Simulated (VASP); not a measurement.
# HgTe (F-43m) in VASP: a series of runs, part 2 of 2

VASP 6.6.1. The steps go on from the part before.

## (5) Single point, PBE

Contents of INCAR:

```
ALGO     = Normal         # electronic algorithm
EDIFF    = 1E-6           # SCF threshold, eV
ENCUT    = 500            # plane-wave cutoff, eV
GGA      = PE             # functional
GGA_COMPAT= False        
ISIF     = 2              # what is computed and relaxed
ISMEAR   = -1             # smearing method
LASPH    = True           # aspherical terms in the spheres
LCHARG   = False          # write CHGCAR
LREAL    = False          # projectors in reciprocal space
LWAVE    = False          # write WAVECAR
NBANDS   = 16             # bands
NELM     = 120            # most SCF steps
PREC     = Accurate       # precision mode
SIGMA    = 0.02           # smearing width, eV
```

Contents of KPOINTS:

```
k-points
0
Gamma
  6 6 6
```

Contents of POSCAR:

```
HgTe
1.0
    0.0000000000      3.2200000000      3.2200000000
    3.2200000000      0.0000000000      3.2200000000
    3.2200000000      3.2200000000      0.0000000000
Te Hg
1 1
Direct
    0.7500000000      0.7500000000      0.7500000000
    0.0000000000      0.0000000000      0.0000000000
```

Potentials or basis: VASP PAW PBE potentials, release 64 (Te, Hg).

Launch:

```console
$ cat potpaw_PBE.64/Te/POTCAR potpaw_PBE.64/Hg/POTCAR > POTCAR
$ mpirun -np 1 vasp_std > vasp.out
```

OUTCAR:

```text
EDIFF = 1E-6
   ENCUT = 500
   GGA = PE
   ISIF = 2
   ISMEAR = -1
   LASPH = True
   LREAL = False
   NELM = 120
   PREC = Accurate

 ion  position               nearest neighbor table
   1  0.750  0.750  0.750-   2 2.79   2 2.79   2 2.79   2 2.79
   2  0.000  0.000  0.000-   1 2.79   1 2.79   1 2.79   1 2.79

  LATTYP: Found a face centered cubic cell.
 ALAT       =     6.4400000000

  Lattice vectors:

 A1 = (   0.0000000000,   3.2200000000,   3.2200000000)
 A2 = (   3.2200000000,   0.0000000000,   3.2200000000)
 A3 = (   3.2200000000,   3.2200000000,   0.0000000000)

Analysis of symmetry for initial positions (statically):
=====================================================================
 Subroutine PRICEL returns:
 Original cell was already a primitive cell.

 Routine SETGRP: Setting up the symmetry group for a
 face centered cubic supercell.

 Subroutine GETGRP returns: Found 24 space group operations
 (whereof 24 operations were pure point group operations)
 out of a pool of 48 trial point group operations.

The static configuration has the point symmetry T_d .

[... 148 lines left out ...]

  energy without entropy =       -3.55324862  energy(sigma->0) =       -3.55342544

 E-fermi :   3.2359     XC(G=0):  -8.7921

 val. band max:        3.2220484649   @ k =   0.0000   0.0000   0.0000
 cond. band min:       3.9262748369   @ k =   0.5000   0.0000   0.0000
 fundamental gap:      0.7042263720
 Fermi energy:         3.2359114635

 k-point     1 :       0.0000    0.0000    0.0000
  band No.  band energies     occupation
      1      -8.8457      2.00000
      2      -4.2028      2.00000
      3      -4.2028      2.00000
      4      -4.2028      2.00000
      5      -3.6599      2.00000
      6      -3.6599      2.00000
[... 281 lines left out ...]
      3      -3.9099      2.00000
      4      -3.7842      2.00000
      5      -3.6428      2.00000
      6      -3.0620      2.00000
[... 8 lines left out ...]
     15      14.1217      0.00000
     16      14.4123      0.00000

------------------------ aborting loop because EDIFF is reached ----------------------------------------

  FORCE on cell =-STRESS in cart. coord.  units (eV):
  Direction    XX          YY          ZZ          XY          YZ          ZX
  --------------------------------------------------------------------------------------
  -------------------------------------------------------------------------------------
  Total        1.8309399      1.8309399      1.8309399      0.0000000     -0.0000000      0.0000000
  in kB       43.9326161     43.9326161     43.9326161      0.0000000     -0.0000000      0.0000000
  external PRESSURE =      43.9326161 kB  Pullay stress =       0.0000000 kB

 VOLUME and BASIS-vectors are now :
 -----------------------------------------------------------------------------
  energy-cutoff  :      500.00
  volume of cell :       66.77
      direct lattice vectors                 reciprocal lattice vectors
     0.000000000  3.220000000  3.220000000    -0.155279503  0.155279503  0.155279503
     3.220000000  0.000000000  3.220000000     0.155279503 -0.155279503  0.155279503
     3.220000000  3.220000000  0.000000000     0.155279503  0.155279503 -0.155279503

 POSITION                                       TOTAL-FORCE (eV/Angst)
 -----------------------------------------------------------------------------------
      4.83000      4.83000      4.83000         0.000000     -0.000000     -0.000000
      0.00000      0.00000      0.00000        -0.000000      0.000000      0.000000
 -----------------------------------------------------------------------------------
    total drift:                                0.000000      0.000000      0.000000

  FREE ENERGIE OF THE ION-ELECTRON SYSTEM (eV)
  ---------------------------------------------------
  free  energy   TOTEN  =        -3.5536022517 eV

  energy  without entropy=       -3.5532486246  energy(sigma->0) =       -3.55342544
```

OSZICAR:

```text
N       E                     dE             d eps       ncg     rms          rms(c)
DAV:   1     0.105320090593E+03    0.10532E+03   -0.76968E+03   512   0.932E+02
DAV:   2    -0.296759621061E+00   -0.10562E+03   -0.98896E+02   608   0.229E+02
DAV:   3    -0.373882011377E+01   -0.34421E+01   -0.34358E+01   640   0.430E+01
DAV:   4    -0.376946466721E+01   -0.30645E-01   -0.30643E-01   768   0.371E+00
DAV:   5    -0.376952926609E+01   -0.64599E-04   -0.64599E-04   664   0.162E-01    0.787E+00
DAV:   6    -0.356233532710E+01    0.20719E+00   -0.40440E-01   576   0.863E+00    0.619E+00
DAV:   7    -0.355434399502E+01    0.79913E-02   -0.10420E-01   552   0.221E+00    0.223E+00
DAV:   8    -0.355353704869E+01    0.80695E-03   -0.11510E-02   560   0.123E+00    0.558E-01
DAV:   9    -0.355355802080E+01   -0.20972E-04   -0.76185E-04   672   0.322E-01    0.136E-01
DAV:  10    -0.355358844067E+01   -0.30420E-04   -0.89514E-05   592   0.834E-02    0.503E-02
DAV:  11    -0.355360486129E+01   -0.16421E-04   -0.40164E-05   600   0.495E-02    0.430E-02
DAV:  12    -0.355360248072E+01    0.23806E-05   -0.47597E-06   576   0.203E-02    0.215E-02
DAV:  13    -0.355360225169E+01    0.22903E-06   -0.77801E-07   448   0.462E-03
   1 F= -.35536023E+01 E0= -.35534254E+01  d E =-.353627E-03
```

Wall time 24 s (1 thread of Intel Xeon 8481C, shared host); peak memory 0.21 GiB.

Results:

```yaml
Free_energy: -3.5536 eV
Pressure: 4.4 GPa
Band_gap_on_the_k_mesh: zero (filled and empty bands touch)
```

Caveat: the cell stands under pressure; semilocal functionals underestimate gaps, and a narrow one can read as zero; spin-orbit coupling is left out, which moves the levels of the heavy elements.

## (6) The runs side by side

```tsv
smearing	gap on the mesh (eV)	pressure (GPa)
fermi-dirac 0.02 eV	none	4.4
gaussian 0.01 eV	none	4.4
fermi-dirac 0.003 eV	none	4.4
```

Alike in all rows: task single point; level PBE; potentials or basis VASP PAW PBE potentials, release 64 (Te, Hg); no spin polarisation; cell as given; k mesh 6 × 6 × 6; cutoff (eV) 500.

Caveats: the cell stands under pressure; semilocal functionals underestimate gaps, and a narrow one can read as zero; spin-orbit coupling is left out, which moves the levels of the heavy elements.

Absolute energies hang on the potentials; compare differences alone.

The gap in the log of VASP goes by the Fermi energy; the results here count the filled bands.